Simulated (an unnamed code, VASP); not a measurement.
# Mo: VASP beside the unnamed code

```xyz
1
Lattice="-1.5557 1.5557 1.5557 1.5557 -1.5557 1.5557 1.5557 1.5557 -1.5557" Properties=species:S:1:pos:R:3 pbc="T T T"
Mo    0.0000    0.0000    0.0000
```

Alike in both runs: functional LDA; k mesh 24 × 24 × 24; no spin polarisation.

The unnamed code relaxed the structure, and its values are those at the end. VASP's run is a single point on that final structure, the one shown.

|  | VASP | unnamed code |
| --- | --- | --- |
| version | VASP 6.6.1 | unnamed code |
| potentials or method | VASP PAW LDA potentials, release 64 (Mo_sv) | plane-wave PAW, scalar-relativistic |
| plane-wave cutoff (eV) | 520 | 420 |
| occupations | methfessel-paxton of order 1, width 0.1 eV | cold, width 0.1 eV |
| valence electrons in the cell | 14 | 14 |

|  | VASP | unnamed code | unnamed code less VASP |
| --- | --- | --- | --- |
| pressure (GPa) | 1.2 | 0.0 | -1.21 |

LDA's correlation is that of Perdew and Zunger in VASP and of Perdew and Wang (1992) in the unnamed code.

Time and hardware:

- unnamed code: 6 s of wall time on 4 threads of an Intel Xeon at 2.7 GHz, started by `dft run input.yaml --threads 4 --pin off --max-ram 10240MiB --backend cpu --events-out ev --progress --plain --runs-dir out`.

Each run was timed once on a shared host, so it is rough. The unnamed code's time covers its whole relaxation, of 5 steps. The unnamed code was a development build. These times show the scale of the cost.
